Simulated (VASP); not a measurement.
# GeTeI (P-1) in VASP: single point with PBE

Aim: the single point of GeTeI with PBE.

Everything below comes from runs of VASP 6.6.1. Logs are shortened: lines on timing, memory, paths and dates and some standing lists are left out, and cuts for length are marked.

### 1 The cell of the first run

The typed cell holds 6 atoms: a = 7.418 Å, b = 7.012 Å, c = 4.143 Å, α = 72.86°, β = 106.18°, γ = 86.72°.

### 2 Single point, PBE

INCAR

```
ALGO = Normal
EDIFF = 1E-6
ENCUT = 500
GGA = PE
GGA_COMPAT = False
ISIF = 2
ISMEAR = -1
LASPH = True
LCHARG = False
LREAL = False
LWAVE = False
NBANDS = 36
NELM = 120
PREC = Accurate
SIGMA = 0.0144
```

KPOINTS

```
Automatic mesh
0
Gamma
  3 3 5
  0.5 0.5 0.5
```

POSCAR

```
GeTeI
1.0
    7.4181190000      0.0000000000      0.0000000000
    0.4009120000      5.8454190000      3.8525610000
   -1.1545220000     -0.9953410000      3.8525610000
Ge Te I
2 2 2
Direct
    0.7533700000      0.5150700000      0.6191300000
    0.2466300000      0.4849300000      0.3808700000
    0.0944500000      0.2535200000      0.9204800000
    0.9055500000      0.7464800000      0.0795200000
    0.6364700000      0.2003600000      0.2180400000
    0.3635300000      0.7996400000      0.7819600000
```

Potentials or basis: VASP PAW PBE potentials, release 64 (Ge_d, Te, I).

Launch:

```
cat potpaw_PBE.64/Ge_d/POTCAR potpaw_PBE.64/Te/POTCAR potpaw_PBE.64/I/POTCAR > POTCAR
mpirun -np 1 vasp_std > vasp.out
```

OUTCAR:

```text
EDIFF = 1E-6
   ENCUT = 500
   GGA = PE
   ISIF = 2
   ISMEAR = -1
   LASPH = True
   LREAL = False
   NELM = 120
   PREC = Accurate

 ion  position               nearest neighbor table
   1  0.753  0.515  0.619-   3 2.77   4 2.89   4 2.90   5 3.16   5 3.16
   2  0.247  0.485  0.381-   4 2.77   3 2.89   3 2.90   6 3.16   6 3.16
   3  0.094  0.254  0.920-   1 2.77   2 2.89   2 2.90
   4  0.906  0.746  0.080-   2 2.77   1 2.89   1 2.90
   5  0.636  0.200  0.218-   1 3.16   1 3.16
   6  0.364  0.800  0.782-   2 3.16   2 3.16

  LATTYP: Found a triclinic cell.
 ALAT       =     7.4206183936
 B/A-ratio  =     1.2140870966
 C/A-ratio  =     0.5583320661
 COS(alpha) =     0.0010793831
 COS(beta)  =     0.2797691879
 COS(gamma) =     0.6511221486

  Lattice vectors:

 A1 = (  -6.2635970000,   0.9953410000,  -3.8525610000)
 A2 = (  -5.8626850000,   6.8407600000,   0.0000000000)
 A3 = (   1.1545220000,   0.9953410000,  -3.8525610000)

Analysis of symmetry for initial positions (statically):
=====================================================================
 Subroutine PRICEL returns:
 Original cell was already a primitive cell.

 Routine SETGRP: Setting up the symmetry group for a
 triclinic supercell.

 Subroutine GETGRP returns: Found  2 space group operations
 (whereof  2 operations were pure point group operations)
 out of a pool of  2 trial point group operations.

The static configuration has the point symmetry S_2 .

Analysis of symmetry for dynamics (positions and initial velocities):
=====================================================================
 Subroutine PRICEL returns:
 Original cell was already a primitive cell.

 Routine SETGRP: Setting up the symmetry group for a
 triclinic supercell.

 Subroutine GETGRP returns: Found  2 space group operations
 (whereof  2 operations were pure point group operations)
 out of a pool of  2 trial point group operations.

The dynamic configuration has the point symmetry S_2 .

 Subroutine INISYM returns: Found  2 space group operations
 (whereof  2 operations are pure point group operations),
 and found     1 'primitive' translations

----------------------------------------------------------------------------------------
[... 96 lines left out ...]
   LASPH  =      T    aspherical Exc in radial PAW
   ENCUT  =  500.0 eV  36.75 Ry    6.06 a.u.  13.52 12.78  7.55*2*pi/ulx,y,z
   NELM   =    120;   NELMIN=  2; NELMDL= -5     # of ELM steps
   EDIFF  = 0.1E-05   stopping-criterion for ELM
   LREAL  =      F    real-space projection
   EDIFFG = 0.1E-04   stopping-criterion for IOM
   NSW    =      0    number of steps for IOM
   IBRION =     -1    ionic relax: 0-MD 1-quasi-New 2-CG
   NFREE  =      0    steps in history (QN), initial steepest desc. (CG)
   ISIF   =      2    stress and relaxation
   ISYM   =      2    0-nonsym 1-usesym 2-fastsym
   POTIM  = 0.5000    time-step for ionic-motion
   TEBEG  =    0.0;   TEEND  =   0.0 temperature during run
   PSTRESS=    0.0 pullay stress
   NELECT =      54.0000    total number of electrons
   NUPDOWN=      -1.0000    fix difference up-down
   EMIN   =  10.00;   EMAX   =-10.00  energy-range for DOS
   EFERMI =   0.00;   METHOD = LEGACY
   ISMEAR =    -1;   SIGMA  =   0.01  broadening in eV -4-tet -1-fermi 0-gaus
   EFERMI_NEDOS =   21; number of points for ismear=-14 and -15
   IALGO  =     38    algorithm
   IMIX   =      4    mixing-type and parameters
     AMIX     =   0.40;   BMIX     =  1.00
     AMIX_MAG =   1.60;   BMIX_MAG =  1.00
  volume/ion in A,a.u.               =      32.58       219.88
  Fermi-wavevector in a.u.,A,eV,Ry     =   1.066163  2.014756 15.465785  1.136703
  Thomas-Fermi vector in A             =   2.201738
   LORBIT       =      0    0 simple, 1 ext, 2 COOP (PROOUT), +10 PAW based schemes
   GGA     = PE    functional components
   LHFCALC =     F    Hartree Fock is set to
   AEXX    =    0.0000 exact exchange contribution
   IVDW    =     0    specifies the selected vdW correction
   LEPSILON=     F    determine dielectric tensor
   LRPA    =     F    only Hartree local field effects (RPA)
 non-spin polarized calculation
  energy-cutoff  :      500.00
  volume of cell :      195.50
 maximum number of plane-waves:      4985
   NGX = 27   NGY = 25   NGZ = 15

 number of electron      53.9999978 magnetization

 Free energy of the ion-electron system (eV)
  ---------------------------------------------------
  ext. energy  EPLUGINS =         0.00000000
  ---------------------------------------------------
  free energy    TOTEN  =       -18.34276013 eV

  energy without entropy =      -18.33878955  energy(sigma->0) =      -18.34077484

 E-fermi :   3.9540     XC(G=0):  -9.0455

 val. band max:        3.9453929134   @ k =  -0.1667   0.1667   0.3000
 cond. band min:       3.9580329599   @ k =  -0.1667  -0.1667   0.3000
 fundamental gap:      0.0126400465
 Fermi energy:         3.9540334881

 k-point     1 :       0.1667    0.1667    0.1000
  band No.  band energies     occupation
      1     -20.3236      2.00000
      2     -20.3224      2.00000
      3     -20.3219      2.00000
      4     -20.3212      2.00000
      5     -20.3168      2.00000
      6     -20.3136      2.00000
[... 886 lines left out ...]
     35       9.9281      0.00000
     36      11.0661      0.00000

------------------------ aborting loop because EDIFF is reached ----------------------------------------

  FORCE on cell =-STRESS in cart. coord.  units (eV):
  Direction    XX          YY          ZZ          XY          YZ          ZX
  --------------------------------------------------------------------------------------
  -------------------------------------------------------------------------------------
  Total       -0.3544267     -0.9228720     -3.2846827     -1.9722522     -0.0151057      0.3019949
  in kB       -2.9046197     -7.5631792    -26.9188391    -16.1631256     -0.1237954      2.4749279
  external PRESSURE =     -12.4622127 kB  Pullay stress =       0.0000000 kB

 VOLUME and BASIS-vectors are now :
 -----------------------------------------------------------------------------
  energy-cutoff  :      500.00
  volume of cell :      195.50
      direct lattice vectors                 reciprocal lattice vectors
     7.418119000  0.000000000  0.000000000     0.134805063 -0.030651620  0.032478810
     0.400912000  5.845419000  3.852561000     0.000000000  0.146182588  0.037767481
    -1.154522000 -0.995341000  3.852561000     0.000000000 -0.146182588  0.221800116

 POSITION                                       TOTAL-FORCE (eV/Angst)
 -----------------------------------------------------------------------------------
      5.08029      2.39455      4.36957         0.423418      0.011336      0.130401
      1.58422      2.45552      3.33555        -0.423418     -0.011336     -0.130401
     -0.26043      0.56574      4.52291         0.247087      0.124268      0.079281
      6.92494      4.28434      3.18222        -0.247087     -0.124268     -0.079281
      4.55000      0.95416      1.61191         0.176951      0.179465      0.093657
      2.11450      3.89591      6.09321        -0.176951     -0.179465     -0.093657
 -----------------------------------------------------------------------------------
    total drift:                                0.000000      0.000000      0.000000

  FREE ENERGIE OF THE ION-ELECTRON SYSTEM (eV)
  ---------------------------------------------------
  free  energy   TOTEN  =       -18.3427601346 eV

  energy  without entropy=      -18.3387895487  energy(sigma->0) =      -18.34077484
```

OSZICAR:

```text
N       E                     dE             d eps       ncg     rms          rms(c)
DAV:   1     0.484078631728E+03    0.48408E+03   -0.23311E+04  2112   0.226E+03
DAV:   2     0.607543472923E+02   -0.42332E+03   -0.40734E+03  1768   0.658E+02
DAV:   3    -0.139100674322E+02   -0.74664E+02   -0.73306E+02  2024   0.158E+02
DAV:   4    -0.182716109415E+02   -0.43615E+01   -0.43212E+01  1884   0.448E+01
DAV:   5    -0.184139123485E+02   -0.14230E+00   -0.14225E+00  2112   0.846E+00    0.763E+00
DAV:   6    -0.183391458785E+02    0.74766E-01   -0.16110E-01  2164   0.288E+00    0.488E+00
DAV:   7    -0.183428799161E+02   -0.37340E-02   -0.12111E-01  1996   0.142E+00    0.742E-01
DAV:   8    -0.183424731807E+02    0.40674E-03   -0.86920E-03  1980   0.653E-01    0.433E-01
DAV:   9    -0.183427671649E+02   -0.29398E-03   -0.22710E-03  1980   0.216E-01    0.112E-01
DAV:  10    -0.183427460901E+02    0.21075E-04   -0.13606E-04  1976   0.644E-02    0.548E-02
DAV:  11    -0.183427606173E+02   -0.14527E-04   -0.30264E-05  1596   0.298E-02    0.165E-02
DAV:  12    -0.183427601346E+02    0.48270E-06   -0.22250E-06  1588   0.113E-02
   1 F= -.18342760E+02 E0= -.18340775E+02  d E =-.397059E-02
```

Run time: 2.1 min. Hardware: 1 thread of Intel Xeon (Emerald Rapids), shared host; peak memory 0.37 GiB.

What came out:

```yaml
Free_energy: -18.3428 eV
Pressure: -1.2 GPa
Largest_force: 0.443 eV/Å
Band_gap_on_the_k_mesh: zero (bands 27 and 28 overlap by 0.66 eV)
```

Forces on the atoms (eV/Å):
```
Ge   0.423  0.011  0.130
Ge  -0.423 -0.011 -0.130
Te   0.247  0.124  0.079
Te  -0.247 -0.124 -0.079
I    0.177  0.179  0.094
I   -0.177 -0.179 -0.094
```

Caveat: spin-orbit coupling is left out, which moves the levels of the heavy elements.
